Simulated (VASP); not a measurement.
A run of VASP 6.6.1 is set up as follows.

The input INCAR:

```
PREC     = Accurate       # precision mode
ENCUT    = 520            # plane-wave cutoff, eV
EDIFF    = 1E-7           # SCF threshold, eV
ISMEAR   = 0              # smearing method
SIGMA    = 0.15           # smearing width, eV
LREAL    = F              # projectors in reciprocal space
LASPH    = T              # aspherical terms in the spheres
NELM     = 60             # most SCF steps
ALGO     = Normal         # electronic algorithm
ISIF     = 2              # what is computed and relaxed
LWAVE    = F              # write WAVECAR
LCHARG   = F              # write CHGCAR
GGA      = PE             # functional
NBANDS   = 14             # bands
```

KPOINTS

```
regular mesh
0
Gamma
  18 18 10
```

File POSCAR:

```
Re
1.0
    2.8673000000      0.0000000000      0.0000000000
   -1.4336500000      2.4831546403      0.0000000000
    0.0000000000      0.0000000000      3.9461000000
Re
2
Direct
    0.3333333333      0.6666666667      0.2500000000
    0.6666666667      0.3333333333      0.7500000000
```

Potentials or basis: VASP PAW PBE potentials, release 64 (Re).

The run is started by

```bash
$ cat potpaw_PBE.64/Re/POTCAR > POTCAR
$ mpirun -np 1 vasp_std > vasp.out
```

(1) What does it give for the pressure?

(2) What does it give for the band gap on the k mesh?

Results:

(1) 35.1 GPa.

(2) zero (bands 7 and 8 overlap by 3.19 eV).

Caveat: the stress differs along the axes, from 15 to 76 GPa; spin-orbit coupling is left out, which moves the levels of the heavy elements.

The PBE single point behind this (2 atoms in its input) needed 29 s on one MPI rank of Intel Xeon 6975P-C (Granite Rapids). The host was shared, so the time is rough.
